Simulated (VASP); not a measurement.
# Al2O3 (P-6m2) in VASP: further runs, part 2 of 2

VASP 6.6.1. Earlier steps stand in the parts before.

## Step 3: Single point, RPBE+D3(BJ)

This run uses another cell than the first one, of 9.88 Å³/atom.

File INCAR:

```
PREC = Accurate
ENCUT = 1340
EDIFF = 1E-6
ISMEAR = -1
SIGMA = 0.05
LREAL = F
LASPH = T
NELM = 120
ALGO = Normal
ISIF = 2
LWAVE = F
LCHARG = F
GGA = RP
IVDW = 12
NBANDS = 20
GGA_COMPAT = F
```

File KPOINTS:

```
Automatic mesh
0
Gamma
  11 11 3
```

File POSCAR:

```
Al2O3
1.0
    2.8235598840      0.0000000000      0.0000000000
   -1.4117799420      2.4452745886      0.0000000000
    0.0000000000      0.0000000000      7.1571745424
Al O
2 3
Direct
    0.0000000000      0.0000000000      0.8098845944
    0.0000000000      0.0000000000      0.1901154056
    0.3333333333      0.6666666667      0.7110777116
    0.6666666667      0.3333333333      0.0000000000
    0.3333333333      0.6666666667      0.2889222884
```

Potentials or basis: VASP PAW PBE potentials, release 64 (Al, O_h).

Command:

```bash
$ cat potpaw_PBE.64/Al/POTCAR potpaw_PBE.64/O_h/POTCAR > POTCAR
$ mpirun -np 1 vasp_std > vasp.out
```

OUTCAR:

```text
PREC = Accurate
   ENCUT = 1340
   EDIFF = 1E-6
   ISMEAR = -1
   LREAL = F
   LASPH = T
   NELM = 120
   ISIF = 2
   GGA = RP
   IVDW = 12
 IVDW          = 12

 ion  position               nearest neighbor table
   1  0.000  0.000  0.810-   3 1.78   3 1.78   3 1.78   4 2.12   4 2.12   4 2.12   2 2.72
   2  0.000  0.000  0.190-   5 1.78   5 1.78   5 1.78   4 2.12   4 2.12   4 2.12   1 2.72
   3  0.333  0.667  0.711-   1 1.78   1 1.78   1 1.78
   4  0.667  0.333  0.000-   1 2.12   2 2.12   1 2.12   2 2.12   1 2.12   2 2.12
   5  0.333  0.667  0.289-   2 1.78   2 1.78   2 1.78

  LATTYP: Found a hexagonal cell.
 ALAT       =     2.8235598840
 C/A-ratio  =     2.5348052942

  Lattice vectors:

 A1 = (   2.8235598840,   0.0000000000,   0.0000000000)
 A2 = (  -1.4117799420,   2.4452745886,   0.0000000000)
 A3 = (   0.0000000000,   0.0000000000,   7.1571745424)

Analysis of symmetry for initial positions (statically):
=====================================================================
 Subroutine PRICEL returns:
 Original cell was already a primitive cell.

 Routine SETGRP: Setting up the symmetry group for a
 hexagonal supercell.

 Subroutine GETGRP returns: Found 12 space group operations
 (whereof 12 operations were pure point group operations)
 out of a pool of 24 trial point group operations.

The static configuration has the point symmetry D_3h.

Analysis of symmetry for dynamics (positions and initial velocities):
=====================================================================
 Subroutine PRICEL returns:
 Original cell was already a primitive cell.

 Routine SETGRP: Setting up the symmetry group for a
 hexagonal supercell.

 Subroutine GETGRP returns: Found 12 space group operations
 (whereof 12 operations were pure point group operations)
 out of a pool of 24 trial point group operations.

The dynamic configuration has the point symmetry D_3h.

 Subroutine INISYM returns: Found 12 space group operations
[... 122 lines left out ...]
     AMIX     =   0.40;   BMIX     =  1.00
     AMIX_MAG =   1.60;   BMIX_MAG =  1.00
  volume/ion in A,a.u.               =       9.88        66.69
  Fermi-wavevector in a.u.,A,eV,Ry     =   1.286836  2.431767 22.530521  1.655947
  Thomas-Fermi vector in A             =   2.418886
   LORBIT       =      0    0 simple, 1 ext, 2 COOP (PROOUT), +10 PAW based schemes
   GGA     = RP    functional components
   LHFCALC =     F    Hartree Fock is set to
   AEXX    =    0.0000 exact exchange contribution
   IVDW    =    12    specifies the selected vdW correction
   LEPSILON=     F    determine dielectric tensor
   LRPA    =     F    only Hartree local field effects (RPA)
 non-spin polarized calculation
  energy-cutoff  :     1340.00
  volume of cell :       49.42
 maximum number of plane-waves:      5557
 NGX is ok and might be reduce to    36

 number of electron      23.9999998 magnetization

 Free energy of the ion-electron system (eV)
  ---------------------------------------------------
  ext. energy  EPLUGINS =         0.00000000
  ---------------------------------------------------
  free energy    TOTEN  =       -34.48146347 eV

  energy without entropy =      -34.48146347  energy(sigma->0) =      -34.48146347

 E-fermi :   6.0391     XC(G=0): -10.3332

 val. band max:        4.8870809026   @ k =   0.0909   0.0909   0.0000
 cond. band min:       9.7488923731   @ k =   0.0000   0.0000   0.0000
 fundamental gap:      4.8618114705
 Fermi energy:         6.0391424729

 k-point     1 :       0.0000    0.0000    0.0000
  band No.  band energies     occupation
      1     -14.6734      2.00000
      2     -13.1490      2.00000
      3     -12.2369      2.00000
      4      -0.6785      2.00000
      5       2.1602      2.00000
      6       3.0839      2.00000
[... 541 lines left out ...]
     19      18.8401      0.00000
     20      20.3376      0.00000

 [... further k-points ...]

------------------------ aborting loop because EDIFF is reached ----------------------------------------

 Edisp (eV)   -4.39267

 E8    (eV) :    -2.5795

  FORCE on cell =-STRESS in cart. coord.  units (eV):
  Direction    XX          YY          ZZ          XY          YZ          ZX
  --------------------------------------------------------------------------------------
  -------------------------------------------------------------------------------------
  Total      -0.26195    -0.26195    -0.20026     0.00000    -0.00000     0.00000
  in kB      -8.49293    -8.49293    -6.49284     0.00000    -0.00000     0.00000
  external pressure =       -7.83 kB  Pullay stress =        0.00 kB

 VOLUME and BASIS-vectors are now :
 -----------------------------------------------------------------------------
  energy-cutoff  :     1340.00
  volume of cell :       49.42
      direct lattice vectors                 reciprocal lattice vectors
     2.823559884  0.000000000  0.000000000     0.354162844  0.204476014  0.000000000
    -1.411779942  2.445274589  0.000000000     0.000000000  0.408952027  0.000000000
     0.000000000  0.000000000  7.157174542     0.000000000  0.000000000  0.139719940

 POSITION                                       TOTAL-FORCE (eV/Angst)
 -----------------------------------------------------------------------------------
      0.00000      0.00000      5.79649        -0.000000      0.000000     -0.036140
      0.00000      0.00000      1.36069        -0.000000      0.000000      0.036140
     -0.00000      1.63018      5.08931        -0.000000      0.000000      0.044220
      1.41178      0.81509      0.00000         0.000000     -0.000000      0.000000
     -0.00000      1.63018      2.06787        -0.000000      0.000000     -0.044220
 -----------------------------------------------------------------------------------
    total drift:                                0.000000     -0.000000      0.000000

  FREE ENERGIE OF THE ION-ELECTRON SYSTEM (eV)
  ---------------------------------------------------
  free  energy   TOTEN  =       -38.8741381775 eV

  energy  without entropy=      -38.8741381775  energy(sigma->0) =      -38.87413818
```

OSZICAR:

```text
N       E                     dE             d eps       ncg     rms          rms(c)
DAV:   1     0.237085625445E+03    0.23709E+03   -0.21491E+04  1280   0.238E+03
DAV:   2    -0.121428615038E+02   -0.24923E+03   -0.23649E+03  1716   0.355E+02
DAV:   3    -0.383044131900E+02   -0.26162E+02   -0.25955E+02  1556   0.118E+02
DAV:   4    -0.387477216357E+02   -0.44331E+00   -0.44246E+00  1784   0.170E+01
DAV:   5    -0.387524329108E+02   -0.47113E-02   -0.47105E-02  1580   0.170E+00    0.133E+01
DAV:   6    -0.344267436860E+02    0.43257E+01   -0.12577E+01  1508   0.264E+01    0.575E+00
DAV:   7    -0.344593094001E+02   -0.32566E-01   -0.71073E-01  1492   0.630E+00    0.263E+00
DAV:   8    -0.344652053769E+02   -0.58960E-02   -0.41221E-02  1584   0.225E+00    0.116E+00
DAV:   9    -0.344787405186E+02   -0.13535E-01   -0.27939E-02  1464   0.174E+00    0.204E-01
DAV:  10    -0.344807940905E+02   -0.20536E-02   -0.44445E-03  1624   0.525E-01    0.152E-01
DAV:  11    -0.344813822555E+02   -0.58817E-03   -0.74964E-04  1456   0.298E-01    0.334E-02
DAV:  12    -0.344814475469E+02   -0.65291E-04   -0.15397E-04  1564   0.121E-01    0.176E-02
DAV:  13    -0.344814635971E+02   -0.16050E-04   -0.60734E-05  1520   0.690E-02    0.101E-02
DAV:  14    -0.344814634718E+02    0.12523E-06   -0.32010E-06  1756   0.209E-02
   1 F= -.38874138E+02 E0= -.38874138E+02  d E =-.108172E-10
```

stdout:

```text
POSCAR found type information on POSCAR AlO
 POSCAR found :  2 types and       5 ions
 scaLAPACK will be used
 -----------------------------------------------------------------------------
|                                                                             |
|                                                                             |
|     You enforced a specific xc type in the INCAR file but a different       |
|     I HOPE YOU KNOW WHAT YOU ARE DOING!                                     |
|                                                                             |
 -----------------------------------------------------------------------------

 LDA part: xc-table for (Slater+PW92), standard interpolation
 POSCAR, INCAR and KPOINTS ok, starting setup
 FFT: planning ... GRIDC
 FFT: planning ... GRID_SOFT
 FFT: planning ... GRID
 WAVECAR not read
 entering main loop
```

Run time: 2.9 min. Hardware: 1 thread of Intel Xeon Platinum 8375C at 2.90GHz (Ice Lake), shared host; peak memory 0.38 GiB.

What came out:

```
Free energy                : -38.8741 eV
Pressure                   : -0.8 GPa
Largest force              : 0.044 eV/Å
Band gap on the k mesh     : 4.86 eV (least direct gap 4.98 eV)
Dispersion energy per atom : -0.879 eV
```

Forces on the atoms (eV/Å):
```
Al   0.000  0.000 -0.036
Al   0.000  0.000  0.036
O    0.000  0.000  0.044
O    0.000  0.000  0.000
O    0.000  0.000 -0.044
```

Stress tensor (GPa, compression positive):
```
-0.85  0.00  0.00
 0.00 -0.85  0.00
 0.00  0.00 -0.65
```

Caveat: the PAW data sets were made with another functional, which shifts forces and pressure a little.
